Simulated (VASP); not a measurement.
# MnO2: single point with PBE+U

Crystal: MnO2.

```
Mn O
1.0
     4.40000    0.00000    0.00000
     0.00000    4.40000    0.00000
     0.00000    0.00000    2.87000
Mn O
2 4
Cartesian
  0.0000 0.0000 0.0000
  2.2000 2.2000 1.4350
  1.3332 1.3332 0.0000
  0.8668 3.5332 1.4350
  3.0668 3.0668 0.0000
  3.5332 0.8668 1.4350
```

| Item | Value |
| --- | --- |
| Program | VASP 6.6.1 |
| Task | single point |
| Functional | PBE |
| Potentials or basis | VASP PAW PBE potentials, release 64 (Mn_sv, O) |
| Cutoff | 700 eV |
| k mesh | 5 × 5 × 8 |
| Occupations | gaussian, width 0.05 eV |
| Spin | collinear spin, ferromagnetic start |
| Starting moments | [0.45, 0.45, 0.0, 0.0, 0.0, 0.0] μB |
| Hubbard terms | Mn d U = 5.9 eV |
| Dipole correction | no |
| Further INCAR settings | ALGO = Normal; EDIFF = 1e-06; NBANDS = 40 |

```json
{
 "Pressure": "11.2 GPa",
 "Largest force": "0.260 eV/Å",
 "Band gap on the k mesh": "zero (filled and empty bands overlap)",
 "Net moment": "6.02 μB per cell",
 "Site moments": "Mn +3.08; O -0.07 μB",
 "Valence electrons inside the program's atomic spheres": "Mn 12.69; O 5.07"
}
```

Forces on the atoms (eV/Å):
```
Mn   0.000  0.000  0.000
Mn   0.000  0.000  0.000
O    0.184  0.184  0.000
O   -0.184  0.184  0.000
O   -0.184 -0.184  0.000
O    0.184 -0.184  0.000
```

Stress tensor (GPa, compression positive):
```
 9.98  0.00  0.00
 0.00  9.98  0.00
 0.00  0.00 13.68
```

Levels at points of the mesh, in eV from the Fermi level:
Spin up:
```
           k point  band 26  band 27  band 28  band 29  band 30  band 31  band 32  band 33  band 34  band 35
(0.00, 0.00, 0.00)    -1.70    -1.09    -0.60    -0.60    -0.34     0.00     2.81     2.81     3.46     8.02
(0.00, 0.00, 0.50)    -3.01    -1.55    -1.55    -0.67    -0.67     1.33     1.33     1.83     1.83    12.86
```
Spin down:
| k point | band 20 | band 21 | band 22 | band 23 | band 24 | band 25 | band 26 | band 27 | band 28 | band 29 |
| --- | --- | --- | --- | --- | --- | --- | --- | --- | --- | --- |
| (0.00, 0.00, 0.00) | -3.16 | -1.34 | -0.62 | -0.62 | 0.13 | 2.19 | 2.29 | 2.65 | 2.65 | 2.83 |
| (0.00, 0.00, 0.50) | -3.67 | -2.55 | -2.55 | -1.86 | -1.86 | 3.33 | 3.33 | 3.41 | 3.41 | 3.95 |

Eigenvalues of the final occupation matrices:
```tsv
site	spin	trace	eigenvalues
site 1 d	1	3.72	0.44 0.45 0.94 0.94 0.95
site 1 d	2	0.66	0.04 0.07 0.08 0.22 0.24
site 2 d	1	3.72	0.44 0.45 0.94 0.94 0.95
site 2 d	2	0.66	0.04 0.07 0.08 0.22 0.24
```

Run time: 4.2 min on 1 thread of Intel(R) Xeon(R) Platinum 8259CL CPU @ 2.50GHz (Skylake/Cascade Lake) (shared host), peak memory 0.32 GiB.

Caveat: the cell stands under pressure; the run started ferromagnetic, and an antiferromagnetic order may lie lower in energy. The state reached can hang on the start; a lower one may exist.
